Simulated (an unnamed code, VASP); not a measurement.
**One calculation of AlH7, two programs**

```
Al H
1.0
     2.60879    0.00000    0.00000
     0.00000    5.74673    3.85863
     0.00000   -5.74673    3.85863
Al H
1 7
Direct
  0.50000 0.44299 0.44299
  0.64355 0.14934 0.85045
  0.35645 0.85045 0.14934
  0.64355 0.85045 0.14934
  0.35645 0.14934 0.85045
  0.00000 0.28681 0.48442
  0.00000 0.48442 0.28681
  0.50000 0.64786 0.64786
```

Alike in both runs: functional PBE; k mesh 10 × 4 × 4; occupations gaussian, width 0.02 eV; no spin polarisation.

The unnamed code relaxed the structure, and its values are those at the end. VASP's run is a single point on that final structure, the one shown.

|  | VASP | unnamed code |
| --- | --- | --- |
| version | VASP 6.6.1 | unnamed code |
| potentials or method | VASP PAW PBE potentials, release 64 (Al, H) | scalar-relativistic, plane waves, PAW |
| plane-wave cutoff (eV) | 520 | 420 |
| valence electrons in the cell | 10 | 10 |

|  | VASP | unnamed code | unnamed code less VASP |
| --- | --- | --- | --- |
| gap on the k mesh at the Fermi level (eV) | 3.13 | 3.14 | +0.011 |
| least direct gap on the mesh (eV) | 3.17 | 3.18 | +0.010 |
| pressure (GPa) | -0.1 | 0.0 | +0.15 |
| rms of the force components (eV/Å) | 0.007 | 0.002 | -0.0050 |

With one functional, cell and mesh, what is left measures potentials, basis and numerics.

Cost of the runs:

- unnamed code: 38 s of wall time on 1 thread of an Arm Neoverse V2, started by `dft run input.yaml --threads 1 --pin off --max-ram 2560MiB --backend cpu --events-out ev --progress --plain --runs-dir out`.

Each time is that of a single run on a shared host, so it is rough. The unnamed code's time covers its whole relaxation, of 7 steps. The unnamed code was a development build.
